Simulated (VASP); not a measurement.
# Si2Ni (Fm-3m) in VASP: single point with PBE

Aim: the single point of Si2Ni with PBE.

Everything below comes from runs of VASP 6.6.1. Logs are shortened: lines on timing, memory, paths and dates and some standing lists are left out, and cuts for length are marked.

## Step 1: The cell of the first run

It takes space group Fm-3m (No. 225, cubic). Conventional cell: a = 5.446 Å, b = 5.446 Å, c = 5.446 Å, α = 90.00°, β = 90.00°, γ = 90.00°. Within 3.1 Å of Ni (site symmetry m-3m) lie 8 Si at 2.36 Å. Si (site symmetry -43m) has 4 Ni at 2.36 Å and 6 Si at 2.72 Å within 3.1 Å.

## Step 2: Single point, PBE

Contents of INCAR:

```
SYSTEM = Si2Ni
ALGO = Normal ; EDIFF = 1E-6
ENCUT = 600 ; GGA = PE
GGA_COMPAT = .FALSE. ; ISIF = 2
ISMEAR = 0 ; LASPH = .TRUE.
LCHARG = .FALSE. ; LREAL = .FALSE.
LWAVE = .FALSE. ; NBANDS = 16
NELM = 120 ; PREC = Accurate
SIGMA = 0.1
```

Contents of KPOINTS:

```
k-points
0
G
  14 14 14
  0 0 0
```

Contents of POSCAR:

```
Si2Ni
1.0
    0.0000000000      2.7231338200      2.7231338200
    2.7231338200      0.0000000000      2.7231338200
    2.7231338200      2.7231338200      0.0000000000
Ni Si
1 2
Direct
    0.0000000000      0.0000000000      0.0000000000
    0.2500000000      0.2500000000      0.2500000000
    0.7500000000      0.7500000000      0.7500000000
```

Potentials or basis: VASP PAW PBE potentials, release 64 (Ni, Si).

Started as:

```bash
cat potpaw_PBE.64/Ni/POTCAR potpaw_PBE.64/Si/POTCAR > POTCAR
mpirun -np 1 vasp_std > vasp.out
```

OUTCAR:

```text
SYSTEM = Si2Ni
   EDIFF = 1E-6
   ENCUT = 600
   GGA = PE
   ISIF = 2
   ISMEAR = 0
   LASPH = .TRUE.
   LREAL = .FALSE.
   NELM = 120
   PREC = Accurate

 ion  position               nearest neighbor table
   1  0.000  0.000  0.000-   3 2.36   3 2.36   3 2.36   2 2.36   3 2.36   2 2.36   2 2.36   2 2.36

   2  0.250  0.250  0.250-   1 2.36   1 2.36   1 2.36   1 2.36   3 2.72   3 2.72   3 2.72   3 2.72
                             3 2.72   3 2.72
   3  0.750  0.750  0.750-   1 2.36   1 2.36   1 2.36   1 2.36   2 2.72   2 2.72   2 2.72   2 2.72
                             2 2.72   2 2.72

  LATTYP: Found a face centered cubic cell.
 ALAT       =     5.4462676400

  Lattice vectors:

 A1 = (   0.0000000000,   2.7231338200,   2.7231338200)
 A2 = (   2.7231338200,   0.0000000000,   2.7231338200)
 A3 = (   2.7231338200,   2.7231338200,   0.0000000000)

Analysis of symmetry for initial positions (statically):
=====================================================================
 Subroutine PRICEL returns:
 Original cell was already a primitive cell.

 Routine SETGRP: Setting up the symmetry group for a
 face centered cubic supercell.

 Subroutine GETGRP returns: Found 48 space group operations
 (whereof 48 operations were pure point group operations)
 out of a pool of 48 trial point group operations.

The static configuration has the point symmetry O_h .

Analysis of symmetry for dynamics (positions and initial velocities):
=====================================================================
 Subroutine PRICEL returns:
 Original cell was already a primitive cell.

 Routine SETGRP: Setting up the symmetry group for a
 face centered cubic supercell.

 Subroutine GETGRP returns: Found 48 space group operations
 (whereof 48 operations were pure point group operations)
 out of a pool of 48 trial point group operations.

The dynamic configuration has the point symmetry O_h .

 Subroutine INISYM returns: Found 48 space group operations
 (whereof 48 operations are pure point group operations),
 and found     1 'primitive' translations

----------------------------------------------------------------------------------------

                                     Primitive cell

  volume of cell :      40.3866

[... 88 lines left out ...]
   ENCUT  =  600.0 eV  44.10 Ry    6.64 a.u.   7.69  7.69  7.69*2*pi/ulx,y,z
   NELM   =    120;   NELMIN=  2; NELMDL= -5     # of ELM steps
   EDIFF  = 0.1E-05   stopping-criterion for ELM
   LREAL  =      F    real-space projection
   EDIFFG = 0.1E-04   stopping-criterion for IOM
   NSW    =      0    number of steps for IOM
   IBRION =     -1    ionic relax: 0-MD 1-quasi-New 2-CG
   NFREE  =      0    steps in history (QN), initial steepest desc. (CG)
   ISIF   =      2    stress and relaxation
   ISYM   =      2    0-nonsym 1-usesym 2-fastsym
   POTIM  = 0.5000    time-step for ionic-motion
   TEBEG  =    0.0;   TEEND  =   0.0 temperature during run
   PSTRESS=    0.0 pullay stress
   NELECT =      18.0000    total number of electrons
   NUPDOWN=      -1.0000    fix difference up-down
   EMIN   =  10.00;   EMAX   =-10.00  energy-range for DOS
   EFERMI =   0.00;   METHOD = LEGACY
   ISMEAR =     0;   SIGMA  =   0.10  broadening in eV -4-tet -1-fermi 0-gaus
   EFERMI_NEDOS =   21; number of points for ismear=-14 and -15
   IALGO  =     38    algorithm
   IMIX   =      4    mixing-type and parameters
     AMIX     =   0.40;   BMIX     =  1.00
     AMIX_MAG =   1.60;   BMIX_MAG =  1.00
  volume/ion in A,a.u.               =      13.46        90.85
  Fermi-wavevector in a.u.,A,eV,Ry     =   1.250509  2.363119 21.276407  1.563772
  Thomas-Fermi vector in A             =   2.384500
   LORBIT       =      0    0 simple, 1 ext, 2 COOP (PROOUT), +10 PAW based schemes
   GGA     = PE    functional components
   LHFCALC =     F    Hartree Fock is set to
   AEXX    =    0.0000 exact exchange contribution
   IVDW    =     0    specifies the selected vdW correction
   LEPSILON=     F    determine dielectric tensor
   LRPA    =     F    only Hartree local field effects (RPA)
 non-spin polarized calculation
 Gauss-broadening in eV      SIGMA  =   0.10
  energy-cutoff  :      600.00
  volume of cell :       40.39
 maximum number of plane-waves:      1369
   NGX = 15   NGY = 15   NGZ = 15

 number of electron      17.9999998 magnetization

 Free energy of the ion-electron system (eV)
  ---------------------------------------------------
  ext. energy  EPLUGINS =         0.00000000
  ---------------------------------------------------
  free energy    TOTEN  =       -17.37209334 eV

  energy without entropy =      -17.36803337  energy(sigma->0) =      -17.37006335

 E-fermi :  10.1427     XC(G=0): -11.4844

 val. band max:       10.0608920016   @ k =   0.4286   0.2857   0.0000
 cond. band min:      10.1624543998   @ k =  -0.4286   0.4286   0.0714
 fundamental gap:      0.1015623982
 Fermi energy:        10.1426560170

 k-point     1 :       0.0000    0.0000    0.0000
  band No.  band energies     occupation
      1      -3.5148      2.00000
      2       5.0733      2.00000
      3       5.0733      2.00000
      4       5.0733      2.00000
      5       6.7443      2.00000
      6       6.7443      2.00000
[... 433 lines left out ...]
      3       5.2278      2.00000
      4       5.2735      2.00000
      5       6.2219      2.00000
      6       6.8697      2.00000
[... 8 lines left out ...]
     15      17.1672      0.00000
     16      17.3796      0.00000

 [... further k-points ...]

------------------------ aborting loop because EDIFF is reached ----------------------------------------

  FORCE on cell =-STRESS in cart. coord.  units (eV):
  Direction    XX          YY          ZZ          XY          YZ          ZX
  --------------------------------------------------------------------------------------
  -------------------------------------------------------------------------------------
  Total       -0.0300212     -0.0300212     -0.0300212     -0.0000000     -0.0000000      0.0000000
  in kB       -1.1909734     -1.1909734     -1.1909734     -0.0000000     -0.0000000      0.0000000
  external PRESSURE =      -1.1909734 kB  Pullay stress =       0.0000000 kB

 VOLUME and BASIS-vectors are now :
 -----------------------------------------------------------------------------
  energy-cutoff  :      600.00
  volume of cell :       40.39
      direct lattice vectors                 reciprocal lattice vectors
     0.000000000  2.723133820  2.723133820    -0.183611983  0.183611983  0.183611983
     2.723133820  0.000000000  2.723133820     0.183611983 -0.183611983  0.183611983
     2.723133820  2.723133820  0.000000000     0.183611983  0.183611983 -0.183611983

 POSITION                                       TOTAL-FORCE (eV/Angst)
 -----------------------------------------------------------------------------------
      0.00000      0.00000      0.00000         0.000000     -0.000000      0.000000
      1.36157      1.36157      1.36157        -0.000000     -0.000000     -0.000000
      4.08470      4.08470      4.08470         0.000000      0.000000      0.000000
 -----------------------------------------------------------------------------------
    total drift:                                0.000000     -0.000000      0.000000

  FREE ENERGIE OF THE ION-ELECTRON SYSTEM (eV)
  ---------------------------------------------------
  free  energy   TOTEN  =       -17.3720933365 eV

  energy  without entropy=      -17.3680333651  energy(sigma->0) =      -17.37006335
```

OSZICAR:

```text
N       E                     dE             d eps       ncg     rms          rms(c)
DAV:   1     0.699324772750E+02    0.69932E+02   -0.84863E+03  3328   0.128E+03
DAV:   2    -0.156501971602E+02   -0.85583E+02   -0.78243E+02  3648   0.227E+02
DAV:   3    -0.193227256802E+02   -0.36725E+01   -0.36044E+01  4408   0.507E+01
DAV:   4    -0.193814051622E+02   -0.58679E-01   -0.58652E-01  3872   0.597E+00
DAV:   5    -0.193829640044E+02   -0.15588E-02   -0.15588E-02  4400   0.104E+00    0.162E+01
DAV:   6    -0.244015436031E+02   -0.50186E+01   -0.41684E+01  3440   0.150E+02    0.255E+01
DAV:   7    -0.175286873312E+02    0.68729E+01   -0.12436E+01  4160   0.932E+01    0.386E+00
DAV:   8    -0.174094104794E+02    0.11928E+00   -0.16920E+00  4488   0.210E+01    0.255E+00
DAV:   9    -0.173731200828E+02    0.36290E-01   -0.24125E-01  3984   0.823E+00    0.613E-01
DAV:  10    -0.173720315354E+02    0.10885E-02   -0.68205E-03  5032   0.133E+00    0.325E-01
DAV:  11    -0.173720602859E+02   -0.28750E-04   -0.96705E-04  3880   0.369E-01    0.311E-02
DAV:  12    -0.173720896472E+02   -0.29361E-04   -0.57391E-05  4360   0.609E-02    0.240E-02
DAV:  13    -0.173720927951E+02   -0.31479E-05   -0.21220E-05  3656   0.694E-02    0.748E-03
DAV:  14    -0.173720933365E+02   -0.54141E-06   -0.10023E-06  3096   0.740E-03
   1 F= -.17372093E+02 E0= -.17370063E+02  d E =-.405997E-02
```

stdout:

```text
POSCAR found type information on POSCAR NiSi
 POSCAR found :  2 types and       3 ions
 scaLAPACK will be used
 LDA part: xc-table for (Slater+PW92), standard interpolation
 POSCAR, INCAR and KPOINTS ok, starting setup
 FFT: planning ... GRIDC
 FFT: planning ... GRID_SOFT
 FFT: planning ... GRID
 WAVECAR not read
 entering main loop
```

Wall time 54 s (1 thread of Intel Xeon 8481C, shared host); peak memory 0.23 GiB.

Results:

```yaml
Free_energy: -17.3721 eV
Pressure: -0.1 GPa
Band_gap_on_the_k_mesh: zero (bands 9 and 10 overlap by 2.14 eV)
```

The gap in the log of VASP goes by the Fermi energy; the results here count the filled bands.